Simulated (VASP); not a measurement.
# Si2Ni in VASP: notebook

Si2Ni is run at these levels: r2SCAN; tasks: single point.

Program: VASP 6.6.1. These are calculated values, not measurements. Logs are shortened: lines on timing, memory, paths and dates and some standing lists are left out, and cuts for length are marked.

## Step 1: The cell of the first run

The structure is monoclinic, space group Cm (No. 8). The conventional cell has a = 6.621 Å, b = 3.823 Å, c = 3.823 Å, α = 90.00°, β = 125.26°, γ = 90.00°. Si (site symmetry m) has 4 Ni at 2.34 Å and 6 Si at 2.62 to 2.79 Å within 3.1 Å. Within 3.0 Å of Si (site symmetry m) lie 4 Ni at 2.25 to 2.44 Å and 6 Si at 2.62 to 2.79 Å. Ni (site symmetry m) has 8 Si at 2.25 to 2.44 Å within 3.0 Å.

## Step 2: Single point, r2SCAN, collinear spin, ferromagnetic start

Input file POSCAR:

```
Si2Ni
1.0
    0.0000000000      2.7030000000      2.7030000000
    2.7030000000      0.0000000000      2.7030000000
    2.7030000000      2.7030000000      0.0000000000
Si Ni
2 1
Direct
    0.2500000000      0.2500000000      0.2500000000
    0.7800000000      0.7500000000      0.7500000000
    0.0000000000      0.0000000000      0.0000000000
```

Input file INCAR.step1:

```
SYSTEM = Si2Ni
PREC = Accurate ; ENCUT = 660
ISMEAR = 1 ; SIGMA = 0.1
LREAL = .False. ; LASPH = .True.
NELM = 200 ; ISPIN = 2
MAGMOM = 0 0 1.5 ; LMAXMIX = 4
NBANDS = 20 ; GGA = PE
ALGO = Normal ; EDIFF = 1E-5
LWAVE = .True. ; LCHARG = .False.
GGA_COMPAT = .False.
```

Input file INCAR.step2:

```
SYSTEM = Si2Ni
PREC = Accurate ; ENCUT = 660
EDIFF = 1E-6 ; ISMEAR = 1
SIGMA = 0.1 ; LREAL = .False.
LASPH = .True. ; NELM = 200
ALGO = Normal ; ISIF = 2
LWAVE = .False. ; LCHARG = .False.
ISPIN = 2 ; MAGMOM = 0 0 1.5
LORBIT = 11 ; LMAXMIX = 4
METAGGA = R2SCAN ; LMIXTAU = .True.
NBANDS = 20 ; ISTART = 1
GGA_COMPAT = .False.
```

Input file KPOINTS:

```
Automatic mesh
0
Gamma
  3 3 3
  0 0 0
```

Potentials or basis: VASP PAW PBE potentials, release 64 (Si, Ni).

On the command line:

```
$ cat potpaw_PBE.64/Si/POTCAR potpaw_PBE.64/Ni/POTCAR > POTCAR
$ cp INCAR.step1 INCAR
$ mpirun -np 1 vasp_std > vasp.out
$ cp INCAR.step2 INCAR
$ mpirun -np 1 vasp_std > vasp.out
```

OUTCAR:

```text
SYSTEM = Si2Ni
   PREC = Accurate
   ENCUT = 660
   EDIFF = 1E-6
   ISMEAR = 1
   LREAL = .False.
   LASPH = .True.
   NELM = 200
   ISIF = 2
   ISPIN = 2
   LORBIT = 11
   METAGGA = R2SCAN
   ISTART = 1

 ion  position               nearest neighbor table
   1  0.250  0.250  0.250-   3 2.34   3 2.34   3 2.34   3 2.34   2 2.62   2 2.62   2 2.71   2 2.71
                             2 2.79   2 2.79
   2  0.780  0.750  0.750-   3 2.25   3 2.34   3 2.34   3 2.44   1 2.62   1 2.62   1 2.71   1 2.71
                             1 2.79   1 2.79
   3  0.000  0.000  0.000-   2 2.25   1 2.34   1 2.34   1 2.34   1 2.34   2 2.34   2 2.34   2 2.44

  LATTYP: Found a face centered cubic cell.
 ALAT       =     5.4060000000

  Lattice vectors:

 A1 = (   0.0000000000,   2.7030000000,   2.7030000000)
 A2 = (   2.7030000000,   0.0000000000,   2.7030000000)
 A3 = (   2.7030000000,   2.7030000000,   0.0000000000)

Analysis of symmetry for initial positions (statically):
=====================================================================
 Subroutine PRICEL returns:
 Original cell was already a primitive cell.

 Routine SETGRP: Setting up the symmetry group for a
 face centered cubic supercell.

 Subroutine GETGRP returns: Found  2 space group operations
 (whereof  2 operations were pure point group operations)
 out of a pool of 48 trial point group operations.

The static configuration has the point symmetry C_1h.

Analysis of symmetry for dynamics (positions and initial velocities):
=====================================================================
 Subroutine PRICEL returns:
 Original cell was already a primitive cell.

 Routine SETGRP: Setting up the symmetry group for a
 face centered cubic supercell.

 Subroutine GETGRP returns: Found  2 space group operations
 (whereof  2 operations were pure point group operations)
 out of a pool of 48 trial point group operations.

The dynamic configuration has the point symmetry C_1h.

Analysis of structural, dynamic, and magnetic symmetry:
=====================================================================
 Subroutine PRICEL returns:
 Original cell was already a primitive cell.

 Routine SETGRP: Setting up the symmetry group for a
 face centered cubic supercell.

 Subroutine GETGRP returns: Found  2 space group operations
 (whereof  2 operations were pure point group operations)
 out of a pool of 48 trial point group operations.

The overall configuration has the point symmetry C_1h.

 Subroutine INISYM returns: Found  2 space group operations
 (whereof  2 operations are pure point group operations),
 and found     1 'primitive' translations

----------------------------------------------------------------------------------------

                                     Primitive cell

  volume of cell :      39.4974

  direct lattice vectors                    reciprocal lattice vectors
     0.000000000  2.703000000  2.703000000    -0.184979652  0.184979652  0.184979652
     2.703000000  0.000000000  2.703000000     0.184979652 -0.184979652  0.184979652
     2.703000000  2.703000000  0.000000000     0.184979652  0.184979652 -0.184979652

  length of vectors
     3.822619259  3.822619259  3.822619259     0.320394156  0.320394156  0.320394156

  position of ions in fractional coordinates (direct lattice)
     0.250000000  0.250000000  0.250000000
     0.780000000  0.750000000  0.750000000
     0.000000000  0.000000000  0.000000000

  ion indices of the primitive-cell ions
   primitive index   ion index
                 1           1
                 2           2
                 3           3

----------------------------------------------------------------------------------------

 KPOINTS: Automatic mesh

Automatic generation of k-mesh.
 Grid dimensions read from file:
 generate k-points for:    3    3    3

 Generating k-lattice:

  Cartesian coordinates                     Fractional coordinates (reciprocal lattice)
    -0.061659884  0.061659884  0.061659884     0.333333333  0.000000000  0.000000000
     0.061659884 -0.061659884  0.061659884     0.000000000  0.333333333  0.000000000
     0.061659884  0.061659884 -0.061659884     0.000000000  0.000000000  0.333333333

  Length of vectors
     0.106798052  0.106798052  0.106798052

  Shift w.r.t. Gamma in fractional coordinates (k-lattice)
     0.000000000  0.000000000  0.000000000

 Subroutine IBZKPT returns following result:
 ===========================================

 Found     10 irreducible k-points:

 Following reciprocal coordinates:
            Coordinates               Weight
  0.000000  0.000000  0.000000      1.000000
  0.333333  0.000000  0.000000      2.000000
  0.000000  0.333333  0.000000      4.000000
  0.333333  0.333333  0.333333      2.000000
  0.333333  0.333333  0.000000      4.000000
  0.000000  0.333333  0.333333      2.000000
 -0.333333  0.333333  0.000000      4.000000
  0.000000 -0.333333  0.333333      2.000000
  0.333333  0.333333 -0.333333      4.000000
  0.333333 -0.333333 -0.333333      2.000000
   k-points           NKPTS =     10   k-points in BZ     NKDIM =     10   number of bands    NBANDS=     20
   number of dos      NEDOS =    301   number of ions     NIONS =      3
   total plane-waves  NPLWV =  32768
   dimension x,y,z NGX =    32 NGY =   32 NGZ =   32
   dimension x,y,z NGXF=    64 NGYF=   64 NGZF=   64
   ions per type =               2   1
   NGX,Y,Z   is equivalent  to a cutoff of  13.92, 13.92, 13.92 a.u.
   NGXF,Y,Z  is equivalent  to a cutoff of  27.83, 27.83, 27.83 a.u.
 SYSTEM =  Si2Ni
   PREC   = accura    normal or accurate (medium, high low for compatibility)
   ISTART =      1    job   : 0-new  1-cont  2-samecut
   ICHARG =      0    charge: 1-file 2-atom 10-const
   ISPIN  =      2    spin polarized calculation?
   LNONCOLLINEAR =      F non collinear calculations
   LSORBIT =      F    spin-orbit coupling
   LASPH  =      T    aspherical Exc in radial PAW
   ENCUT  =  660.0 eV  48.51 Ry    6.96 a.u.   8.01  8.01  8.01*2*pi/ulx,y,z
   NELM   =    200;   NELMIN=  2; NELMDL=  0     # of ELM steps
   EDIFF  = 0.1E-05   stopping-criterion for ELM
   LREAL  =      F    real-space projection
   EDIFFG = 0.1E-04   stopping-criterion for IOM
   NSW    =      0    number of steps for IOM
   IBRION =     -1    ionic relax: 0-MD 1-quasi-New 2-CG
   NFREE  =      0    steps in history (QN), initial steepest desc. (CG)
   ISIF   =      2    stress and relaxation
   ISYM   =      2    0-nonsym 1-usesym 2-fastsym
   POTIM  = 0.5000    time-step for ionic-motion
   TEBEG  =    0.0;   TEEND  =   0.0 temperature during run
   PSTRESS=    0.0 pullay stress
   NELECT =      18.0000    total number of electrons
   NUPDOWN=      -1.0000    fix difference up-down
   EMIN   =  10.00;   EMAX   =-10.00  energy-range for DOS
   EFERMI =   0.00;   METHOD = LEGACY
   ISMEAR =     1;   SIGMA  =   0.10  broadening in eV -4-tet -1-fermi 0-gaus
   EFERMI_NEDOS =   21; number of points for ismear=-14 and -15
   IALGO  =     38    algorithm
   IMIX   =      4    mixing-type and parameters
     AMIX     =   0.40;   BMIX     =  1.00
     AMIX_MAG =   1.60;   BMIX_MAG =  1.00
  volume/ion in A,a.u.               =      13.17        88.85
  Fermi-wavevector in a.u.,A,eV,Ry     =   1.259823  2.380721 21.594550  1.587155
  Thomas-Fermi vector in A             =   2.393364
   LORBIT       =     11    0 simple, 1 ext, 2 COOP (PROOUT), +10 PAW based schemes
   METAGGA = R2SCAN    functional components
   LHFCALC =     F    Hartree Fock is set to
   AEXX    =    0.0000 exact exchange contribution
   IVDW    =     0    specifies the selected vdW correction
   LEPSILON=     F    determine dielectric tensor
   LRPA    =     F    only Hartree local field effects (RPA)
 spin polarized calculation
 Methfessel and Paxton  Order N= 1 SIGMA  =   0.10
  energy-cutoff  :      660.00
  volume of cell :       39.50
 maximum number of plane-waves:      1527
   NGX = 17   NGY = 17   NGZ = 17

 number of electron      18.0000004 magnetization       0.2330790

 Free energy of the ion-electron system (eV)
  ---------------------------------------------------
  ext. energy  EPLUGINS =         0.00000000
  ---------------------------------------------------
  free energy    TOTEN  =       -30.19018394 eV

  energy without entropy =      -30.19338365  energy(sigma->0) =      -30.19125051

 E-fermi :   9.9812     XC(G=0): -12.3579

 val. band max:        9.8998441222   @ k =   0.0000   0.3333   0.0000
 cond. band min:      10.0880511798   @ k =   0.3333   0.3333   0.0000
 fundamental gap:      0.1882070576
 Fermi energy:         9.9811828596

 spin component 1

 k-point     1 :       0.0000    0.0000    0.0000
  band No.  band energies     occupation
      1      -4.1649      1.00000
      2       4.6448      1.00000
      3       4.6959      1.00000
      4       4.8051      1.00000
      5       6.4387      1.00000
      6       6.4524      1.00000
[... 12 lines left out ...]
     19      20.2107      0.00000
     20      24.2668      0.00000

 k-point     2 :       0.3333    0.0000    0.0000
  band No.  band energies     occupation
      1      -2.5079      1.00000
      2       2.0484      1.00000
      3       4.9258      1.00000
      4       4.9877      1.00000
      5       6.4427      1.00000
      6       6.5092      1.00000
[... 12 lines left out ...]
     19      25.2793      0.00000
     20      25.7653      0.00000
[... 142 lines left out ...]
      2       0.9696      1.00000
      3       2.9727      1.00000
      4       5.1586      1.00000
      5       5.6786      1.00000
      6       6.0556      1.00000
[... 12 lines left out ...]
     19      26.1228      0.00000
     20      26.8865      0.00000

 k-point    10 :       0.3333   -0.3333   -0.3333
  band No.  band energies     occupation
      1       0.0314      1.00000
      2       1.0433      1.00000
      3       3.0108      1.00000
      4       5.2282      1.00000
      5       5.6314      1.00000
      6       6.0386      1.00000
[... 12 lines left out ...]
     19      26.1571      0.00000
     20      26.8906      0.00000
 Fermi energy:         9.9811828596

 spin component 2

 k-point     1 :       0.0000    0.0000    0.0000
  band No.  band energies     occupation
      1      -4.1365      1.00000
      2       4.8466      1.00000
      3       4.9051      1.00000
      4       5.0247      1.00000
      5       6.5467      1.00000
      6       6.5607      1.00000
[... 12 lines left out ...]
     19      20.2335      0.00000
     20      24.3588      0.00000

 k-point     2 :       0.3333    0.0000    0.0000
  band No.  band energies     occupation
      1      -2.4761      1.00000
      2       2.1263      1.00000
      3       5.1198      1.00000
      4       5.1849      1.00000
      5       6.5764      1.00000
      6       6.6535      1.00000
[... 12 lines left out ...]
     19      25.3694      0.00000
     20      25.8159      0.00000
[... 143 lines left out ...]
      3       2.9796      1.00000
      4       5.3255      1.00000
      5       5.7533      1.00000
      6       6.3557      1.00000
[... 12 lines left out ...]
     19      26.1727      0.00000
     20      26.9645      0.00000

 k-point    10 :       0.3333   -0.3333   -0.3333
  band No.  band energies     occupation
      1       0.0775      1.00000
      2       1.1140      1.00000
      3       3.0260      1.00000
      4       5.3908      1.00000
      5       5.7193      1.00000
      6       6.3138      1.00000
[... 12 lines left out ...]
     19      26.2178      0.00000
     20      26.9750      0.00000

------------------------ aborting loop because EDIFF is reached ----------------------------------------

  FORCE on cell =-STRESS in cart. coord.  units (eV):
  Direction    XX          YY          ZZ          XY          YZ          ZX
  --------------------------------------------------------------------------------------
  -------------------------------------------------------------------------------------
  Total       -0.8316673     -0.7560216     -0.7560216      0.5573768      0.1144684      0.5573763
  in kB      -33.7358844    -30.6673770    -30.6673770     22.6095180      4.6433134     22.6094983
  external PRESSURE =     -31.6902128 kB  Pullay stress =       0.0000000 kB

 VOLUME and BASIS-vectors are now :
 -----------------------------------------------------------------------------
  energy-cutoff  :      660.00
  volume of cell :       39.50
      direct lattice vectors                 reciprocal lattice vectors
     0.000000000  2.703000000  2.703000000    -0.184979652  0.184979652  0.184979652
     2.703000000  0.000000000  2.703000000     0.184979652 -0.184979652  0.184979652
     2.703000000  2.703000000  0.000000000     0.184979652  0.184979652 -0.184979652

 POSITION                                       TOTAL-FORCE (eV/Angst)
 -----------------------------------------------------------------------------------
      1.35150      1.35150      1.35150        -0.006531      0.349259      0.349259
      4.05450      4.13559      4.13559        -0.117672     -0.827901     -0.827901
      0.00000      0.00000      0.00000         0.124202      0.478641      0.478641
 -----------------------------------------------------------------------------------
    total drift:                                0.000106      0.000444      0.000444

  FREE ENERGIE OF THE ION-ELECTRON SYSTEM (eV)
  ---------------------------------------------------
  free  energy   TOTEN  =       -30.1901839431 eV

  energy  without entropy=      -30.1933836486  energy(sigma->0) =      -30.19125051

 total charge

# of ion       s       p       d       tot
------------------------------------------
    1        0.698   0.888   0.000   1.586
    2        0.699   0.887   0.000   1.586
    3        0.561   0.896   8.403   9.861
--------------------------------------------------
tot          1.958   2.671   8.403  13.033

 magnetization (x)

# of ion       s       p       d       tot
------------------------------------------
    1        0.029  -0.001   0.000   0.027
    2        0.029  -0.001   0.000   0.028
    3       -0.005  -0.009   0.190   0.175
--------------------------------------------------
tot          0.052  -0.012   0.190   0.231
```

Run time: 65 s. Hardware: 1 thread of Intel Xeon 8481C, shared host; peak memory 0.22 GiB.

Results:

- Free energy: -30.1902 eV
- Pressure: -3.2 GPa
- Largest force: 1.177 eV/Å
- Net moment: 0.23 μB per cell
- Site moments: Si +0.03; Ni +0.17 μB
- Valence electrons inside the program's atomic spheres: Si 1.59; Ni 9.86

Forces on the atoms (eV/Å):
```
Si  -0.007  0.349  0.349
Si  -0.118 -0.828 -0.828
Ni   0.124  0.479  0.479
```

Stress tensor (GPa, compression positive):
```
-3.37  2.26  2.26
 2.26 -3.07  0.46
 2.26  0.46 -3.07
```

Caveat: the k points lie up to 0.67 Å⁻¹ apart; the PAW data sets were made with another functional, which shifts forces and pressure a little.

## Step 3: Single point, r2SCAN, collinear spin, ferromagnetic start

POSCAR: that of step 2 with these lines changed.

```diff
@@ -9,3 +9,3 @@
     0.2500000000      0.2500000000      0.2500000000
-    0.7800000000      0.7500000000      0.7500000000
+    0.7500000000      0.7500000000      0.7500000000
     0.0000000000      0.0000000000      0.0000000000
```

Input file INCAR.step1:

```
  ALGO = Normal
  EDIFF = 1E-5
  ENCUT = 660
  GGA = PE
  GGA_COMPAT = F
  ISMEAR = 1
  ISPIN = 2
  LASPH = T
  LCHARG = F
  LMAXMIX = 4
  LREAL = F
  LWAVE = T
  MAGMOM = 0 0 1.5
  NBANDS = 20
  NELM = 200
  PREC = Accurate
  SIGMA = 0.1
```

Input file INCAR.step2:

```
  ALGO = Normal
  EDIFF = 1E-6
  ENCUT = 660
  GGA_COMPAT = F
  ISIF = 2
  ISMEAR = 1
  ISPIN = 2
  ISTART = 1
  LASPH = T
  LCHARG = F
  LMAXMIX = 4
  LMIXTAU = T
  LORBIT = 11
  LREAL = F
  LWAVE = F
  MAGMOM = 0 0 1.5
  METAGGA = R2SCAN
  NBANDS = 20
  NELM = 200
  PREC = Accurate
  SIGMA = 0.1
```

Input file KPOINTS:

```
k-points
0
Gamma
  3 3 3
```

Potentials or basis: VASP PAW PBE potentials, release 64 (Si, Ni).

On the command line:

```
$ cat potpaw_PBE.64/Si/POTCAR potpaw_PBE.64/Ni/POTCAR > POTCAR
$ cp INCAR.step1 INCAR
$ mpirun -np 1 vasp_std > vasp.out
$ cp INCAR.step2 INCAR
$ mpirun -np 1 vasp_std > vasp.out
```

Run time: 70 s. Hardware: 1 thread of AMD EPYC (Zen 3), shared host; peak memory 0.19 GiB.

The run converged. Its results:

```yaml
Free_energy: -30.2569 eV
Pressure: -3.7 GPa
Net_moment: -0.22 μB per cell
Site_moments: Si -0.03; Ni -0.17 μB
Valence_electrons_inside_the_program's_atomic_spheres: Si 1.58; Ni 9.86
```

Levels at points of the mesh, in eV from the Fermi level:
Spin up:
| k point | band 5 | band 6 | band 7 | band 8 | band 9 | band 10 | band 11 | band 12 | band 13 | band 14 |
| --- | --- | --- | --- | --- | --- | --- | --- | --- | --- | --- |
| (0.00, 0.00, 0.00) | -3.29 | -3.29 | 0.76 | 2.36 | 2.36 | 2.36 | 2.88 | 2.88 | 2.88 | 5.78 |
Spin down:
```tsv
k point	band 7	band 8	band 9	band 10	band 11	band 12
(0.00, 0.00, 0.00)	0.62	2.12	2.12	2.12	2.94	2.94
```

Caveat: the k points lie up to 0.67 Å⁻¹ apart; the PAW data sets were made with another functional, which shifts forces and pressure a little.
